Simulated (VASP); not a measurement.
# Mo (Im-3m) in VASP: further runs

Mo is run at these levels: LDA; tasks: single point, relaxation of cell and atoms.

All numbers are computed with VASP 6.6.1; they aren't measurements. Logs are shortened: lines on timing, memory, paths and dates and some standing lists are left out, and cuts for length are marked.

## Step 1: The cell of the first run

Symmetry: Im-3m, No. 229, cubic system. The conventional cell has a = 3.113 Å, b = 3.113 Å, c = 3.113 Å, α = 90.00°, β = 90.00°, γ = 90.00°. Within 3.6 Å of Mo (site symmetry m-3m) lie 14 Mo at 2.70 to 3.11 Å.

## Step 2: Single point, LDA

The input, INCAR:

```
  PREC = Accurate
  ENCUT = 500
  EDIFF = 1E-6
  ISMEAR = -1
  SIGMA = 0.1
  LREAL = F
  LASPH = T
  NELM = 120
  ALGO = Normal
  ISIF = 2
  LWAVE = F
  LCHARG = F
  NBANDS = 13
  GGA_COMPAT = F
```

The input, KPOINTS:

```
Automatic mesh
0
Gamma
  23 23 23
```

The input, POSCAR:

```
Mo
1.0
   -1.5566545707      1.5566545707      1.5566545707
    1.5566545707     -1.5566545707      1.5566545707
    1.5566545707      1.5566545707     -1.5566545707
Mo
1
Direct
    0.0000000000      0.0000000000      0.0000000000
```

Potentials or basis: VASP PAW LDA potentials, release 64 (Mo_sv).

The run is started by

```
$ cat potpaw_LDA.64/Mo_sv/POTCAR > POTCAR
$ mpirun -np 1 vasp_std > vasp.out
```

OUTCAR:

```text
PREC = Accurate
   ENCUT = 500
   EDIFF = 1E-6
   ISMEAR = -1
   LREAL = F
   LASPH = T
   NELM = 120
   ISIF = 2

 ion  position               nearest neighbor table
   1  0.000  0.000  0.000-

  LATTYP: Found a body centered cubic cell.
 ALAT       =     3.1133091414

  Lattice vectors:

 A1 = (  -1.5566545707,   1.5566545707,   1.5566545707)
 A2 = (   1.5566545707,  -1.5566545707,   1.5566545707)
 A3 = (   1.5566545707,   1.5566545707,  -1.5566545707)

Analysis of symmetry for initial positions (statically):
=====================================================================
 Subroutine PRICEL returns:
 Original cell was already a primitive cell.

 Routine SETGRP: Setting up the symmetry group for a
 body centered cubic supercell.

 Subroutine GETGRP returns: Found 48 space group operations
 (whereof 48 operations were pure point group operations)
 out of a pool of 48 trial point group operations.

The static configuration has the point symmetry O_h .

Analysis of symmetry for dynamics (positions and initial velocities):
=====================================================================
 Subroutine PRICEL returns:
 Original cell was already a primitive cell.

 Routine SETGRP: Setting up the symmetry group for a
 body centered cubic supercell.

 Subroutine GETGRP returns: Found 48 space group operations
 (whereof 48 operations were pure point group operations)
 out of a pool of 48 trial point group operations.

The dynamic configuration has the point symmetry O_h .

 Subroutine INISYM returns: Found 48 space group operations
 (whereof 48 operations are pure point group operations),
 and found     1 'primitive' translations

----------------------------------------------------------------------------------------

                                     Primitive cell

  volume of cell :      15.0882

  direct lattice vectors                    reciprocal lattice vectors
    -1.556654571  1.556654571  1.556654571     0.000000000  0.321201639  0.321201639
     1.556654571 -1.556654571  1.556654571     0.321201639  0.000000000  0.321201639
     1.556654571  1.556654571 -1.556654571     0.321201639  0.321201639  0.000000000

  length of vectors
     2.696204806  2.696204806  2.696204806     0.454247715  0.454247715  0.454247715

  position of ions in fractional coordinates (direct lattice)
     0.000000000  0.000000000  0.000000000

  ion indices of the primitive-cell ions
   primitive index   ion index
                 1           1

----------------------------------------------------------------------------------------

 KPOINTS: Automatic mesh

Automatic generation of k-mesh.
 Grid dimensions read from file:
 generate k-points for:   23   23   23

 Generating k-lattice:

  Cartesian coordinates                     Fractional coordinates (reciprocal lattice)
     0.000000000  0.013965289  0.013965289     0.043478261  0.000000000  0.000000000
     0.013965289  0.000000000  0.013965289     0.000000000  0.043478261  0.000000000
     0.013965289  0.013965289  0.000000000     0.000000000  0.000000000  0.043478261

  Length of vectors
     0.019749901  0.019749901  0.019749901

  Shift w.r.t. Gamma in fractional coordinates (k-lattice)
     0.000000000  0.000000000  0.000000000

 Subroutine IBZKPT returns following result:
 ===========================================

 Found    364 irreducible k-points:

 Following reciprocal coordinates:
            Coordinates               Weight
  0.000000  0.000000  0.000000      1.000000
  0.043478  0.000000  0.000000     12.000000
  0.086957  0.000000  0.000000     12.000000
  0.130435  0.000000  0.000000     12.000000
  0.173913  0.000000  0.000000     12.000000
  0.217391  0.000000  0.000000     12.000000
[... 16 lines left out ...]
  0.478261  0.043478 -0.000000     24.000000
  0.086957  0.086957  0.000000     24.000000
 [... further k-points ...]
   k-points           NKPTS =    364   k-points in BZ     NKDIM =    364   number of bands    NBANDS=     13
   number of dos      NEDOS =    301   number of ions     NIONS =      1
   total plane-waves  NPLWV =   8000
   dimension x,y,z NGX =    20 NGY =   20 NGZ =   20
   dimension x,y,z NGXF=    40 NGYF=   40 NGZF=   40
   ions per type =               1
   NGX,Y,Z   is equivalent  to a cutoff of  12.33, 12.33, 12.33 a.u.
   NGXF,Y,Z  is equivalent  to a cutoff of  24.66, 24.66, 24.66 a.u.
 SYSTEM =  unknown system
   PREC   = accura    normal or accurate (medium, high low for compatibility)
   ISTART =      0    job   : 0-new  1-cont  2-samecut
   ICHARG =      2    charge: 1-file 2-atom 10-const
   ISPIN  =      1    spin polarized calculation?
   LNONCOLLINEAR =      F non collinear calculations
   LSORBIT =      F    spin-orbit coupling
   LASPH  =      T    aspherical Exc in radial PAW
   ENCUT  =  500.0 eV  36.75 Ry    6.06 a.u.   4.92  4.92  4.92*2*pi/ulx,y,z
   NELM   =    120;   NELMIN=  2; NELMDL= -5     # of ELM steps
   EDIFF  = 0.1E-05   stopping-criterion for ELM
   LREAL  =      F    real-space projection
   EDIFFG = 0.1E-04   stopping-criterion for IOM
   NSW    =      0    number of steps for IOM
   IBRION =     -1    ionic relax: 0-MD 1-quasi-New 2-CG
   NFREE  =      0    steps in history (QN), initial steepest desc. (CG)
   ISIF   =      2    stress and relaxation
   ISYM   =      2    0-nonsym 1-usesym 2-fastsym
   POTIM  = 0.5000    time-step for ionic-motion
   TEBEG  =    0.0;   TEEND  =   0.0 temperature during run
   PSTRESS=    0.0 pullay stress
   NELECT =      14.0000    total number of electrons
   NUPDOWN=      -1.0000    fix difference up-down
   EMIN   =  10.00;   EMAX   =-10.00  energy-range for DOS
   EFERMI =   0.00;   METHOD = LEGACY
   ISMEAR =    -1;   SIGMA  =   0.10  broadening in eV -4-tet -1-fermi 0-gaus
   EFERMI_NEDOS =   21; number of points for ismear=-14 and -15
   IALGO  =     38    algorithm
   IMIX   =      4    mixing-type and parameters
     AMIX     =   0.40;   BMIX     =  1.00
     AMIX_MAG =   1.60;   BMIX_MAG =  1.00
  volume/ion in A,a.u.               =      15.09       101.82
  Fermi-wavevector in a.u.,A,eV,Ry     =   1.596756  3.017432 34.689824  2.549630
  Thomas-Fermi vector in A             =   2.694469
   LORBIT       =      0    0 simple, 1 ext, 2 COOP (PROOUT), +10 PAW based schemes
   GGA     = CA    functional components
   LHFCALC =     F    Hartree Fock is set to
   AEXX    =    0.0000 exact exchange contribution
   IVDW    =     0    specifies the selected vdW correction
   LEPSILON=     F    determine dielectric tensor
   LRPA    =     F    only Hartree local field effects (RPA)
 non-spin polarized calculation
  energy-cutoff  :      500.00
  volume of cell :       15.09
 maximum number of plane-waves:       398
   NGX =  9   NGY =  9   NGZ =  9

 number of electron      13.9999996 magnetization

 Free energy of the ion-electron system (eV)
  ---------------------------------------------------
  ext. energy  EPLUGINS =         0.00000000
  ---------------------------------------------------
  free energy    TOTEN  =       -12.14174075 eV

  energy without entropy =      -12.12214484  energy(sigma->0) =      -12.13194280

 E-fermi :  13.0516     XC(G=0): -13.8023

 val. band max:       13.0478456781   @ k =  -0.3913   0.3913   0.0435
 cond. band min:      13.0696471079   @ k =   0.3913   0.1304   0.0435
 fundamental gap:      0.0218014297
 Fermi energy:        13.0516324606

 k-point     1 :       0.0000    0.0000    0.0000
  band No.  band energies     occupation
      1     -47.8973      2.00000
      2     -21.2500      2.00000
      3     -21.2500      2.00000
      4     -21.2500      2.00000
      5       5.7084      2.00000
      6      11.6021      2.00000
      7      11.6021      2.00000
      8      11.6021      2.00000
      9      14.7379      0.00000
     10      14.7379      0.00000
     11      27.9222      0.00000
     12      27.9222      0.00000
     13      27.9222      0.00000

 k-point     2 :       0.0435    0.0000    0.0000
  band No.  band energies     occupation
      1     -47.8916      2.00000
      2     -21.2818      2.00000
      3     -21.2597      2.00000
      4     -21.2502      2.00000
      5       5.7967      2.00000
      6      11.5514      2.00000
      7      11.5947      2.00000
      8      11.6851      2.00000
      9      14.6594      0.00000
     10      14.7388      0.00000
     11      27.9918      0.00000
     12      28.0706      0.00000
     13      28.1090      0.00000

 k-point     3 :       0.0870    0.0000    0.0000
  band No.  band energies     occupation
      1     -47.8751      2.00000
      2     -21.3743      2.00000
      3     -21.2880      2.00000
      4     -21.2510      2.00000
      5       6.0532      2.00000
      6      11.4064      2.00000
      7      11.5647      2.00000
      8      11.9319      1.99997
      9      14.4646      0.00000
     10      14.7436      0.00000
     11      28.1776      0.00000
     12      28.5077      0.00000
     13      28.6141      0.00000
[... 305 lines left out ...]
 k-point    23 :       0.4783    0.0435   -0.0000
  band No.  band energies     occupation
      1     -47.5827      2.00000
      2     -22.8295      2.00000
      3     -21.7617      2.00000
      4     -21.2778      2.00000
      5       7.5547      2.00000
      6       9.4820      2.00000
      7      14.4399      0.00000
      8      14.7681      0.00000
      9      15.7345      0.00000
     10      18.2461      0.00000
     11      25.1138      0.00000
     12      25.2594      0.00000
     13      30.6392      0.00000

 k-point    24 :       0.0870    0.0870    0.0000
  band No.  band energies     occupation
      1     -47.8336      2.00000
      2     -21.6002      2.00000
      3     -21.3306      2.00000
      4     -21.2811      2.00000
      5       6.6815      2.00000
      6      11.1655      2.00000
      7      11.2900      2.00000
      8      12.6461      1.96592
      9      14.0830      0.00007
     10      14.8467      0.00000
     11      28.6591      0.00000
     12      29.3933      0.00000
     13      29.6034      0.00000

 [... further k-points ...]

------------------------ aborting loop because EDIFF is reached ----------------------------------------

  FORCE on cell =-STRESS in cart. coord.  units (eV):
  Direction    XX          YY          ZZ          XY          YZ          ZX
  --------------------------------------------------------------------------------------
  -------------------------------------------------------------------------------------
  Total        0.0692197      0.0692197      0.0692197     -0.0000000     -0.0000000      0.0000000
  in kB        7.3502727      7.3502727      7.3502727     -0.0000000     -0.0000000      0.0000000
  external PRESSURE =       7.3502727 kB  Pullay stress =       0.0000000 kB

 VOLUME and BASIS-vectors are now :
 -----------------------------------------------------------------------------
  energy-cutoff  :      500.00
  volume of cell :       15.09
      direct lattice vectors                 reciprocal lattice vectors
    -1.556654571  1.556654571  1.556654571     0.000000000  0.321201639  0.321201639
     1.556654571 -1.556654571  1.556654571     0.321201639  0.000000000  0.321201639
     1.556654571  1.556654571 -1.556654571     0.321201639  0.321201639  0.000000000

 POSITION                                       TOTAL-FORCE (eV/Angst)
 -----------------------------------------------------------------------------------
      0.00000      0.00000      0.00000         0.000000      0.000000     -0.000000
 -----------------------------------------------------------------------------------
    total drift:                                0.000000      0.000000      0.000000

  FREE ENERGIE OF THE ION-ELECTRON SYSTEM (eV)
  ---------------------------------------------------
  free  energy   TOTEN  =       -12.1417407505 eV

  energy  without entropy=      -12.1221448422  energy(sigma->0) =      -12.13194280
```

Wall time 32 s (1 thread of Intel Xeon 8481C, shared host); peak memory 0.17 GiB.

What came out:

| Item | Value |
| --- | --- |
| Free energy | -12.1417 eV |
| Pressure | 0.7 GPa |
| Band gap on the k mesh | zero (bands 7 and 8 overlap by 5.52 eV) |

Levels at points of the mesh, in eV from the Fermi level:
```
           k point  band 4  band 5  band 6  band 7  band 8  band 9  band 10  band 11
(0.00, 0.00, 0.00)  -34.30   -7.34   -1.45   -1.45   -1.45    1.69     1.69    14.87
```

(Part 1 of 2 ends here.)

The gap in the log of VASP goes by the Fermi energy; the results here count the filled bands.